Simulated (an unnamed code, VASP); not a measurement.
C: VASP beside the unnamed code

```
C
1.0
     2.46600    0.00000    0.00000
    -1.23300    2.13562    0.00000
     0.00000    0.00000    6.75000
C
4
Direct
  0.00000 0.00000 0.25000
  0.00000 0.00000 0.75000
  0.33333 0.66667 0.25000
  0.66667 0.33333 0.75000
```

Alike in both runs: task single point; functional PBE; dispersion D3(BJ); k mesh 9 × 9 × 4; occupations gaussian, width 0.1 eV; no spin polarisation.

|  | VASP | unnamed code |
| --- | --- | --- |
| version | VASP 6.6.1 | unnamed code |
| potentials or method | VASP PAW PBE potentials, release 64 (C) | scalar-relativistic, plane waves, PAW |
| plane-wave cutoff (eV) | 520 | 420 |
| valence electrons in the cell | 16 | 16 |

|  | VASP | unnamed code | unnamed code less VASP |
| --- | --- | --- | --- |
| gap on the k mesh at the Fermi level (eV) | none | none | - |
| pressure (GPa) | 0.1 | -0.3 | -0.44 |
| traceless stress, the component that is largest in VASP (GPa) | -0.43 | 0.09 | +0.528 |

A gap of «none» marks a metal or a gap that the smearing closes.

Time and hardware:

|  | VASP | unnamed code |
| --- | --- | --- |
| wall time | not given | 1.7 s |
| run on | 1 core | 1 thread |
| processor | Intel Xeon Platinum 8559C (Emerald Rapids) | Intel Xeon at 2.3 GHz |
| launch command | `mpirun -np 1 vasp_std > vasp.out` | `dft run input.yaml --threads 1 --pin off --max-ram 3072MiB --backend cpu --events-out ev --progress --plain --runs-dir out` |

Each time is that of a single run on a host shared with other jobs, which can slow it. A run may also have computed things that aren't shown. The unnamed code was a development build. These times show the scale of the cost.
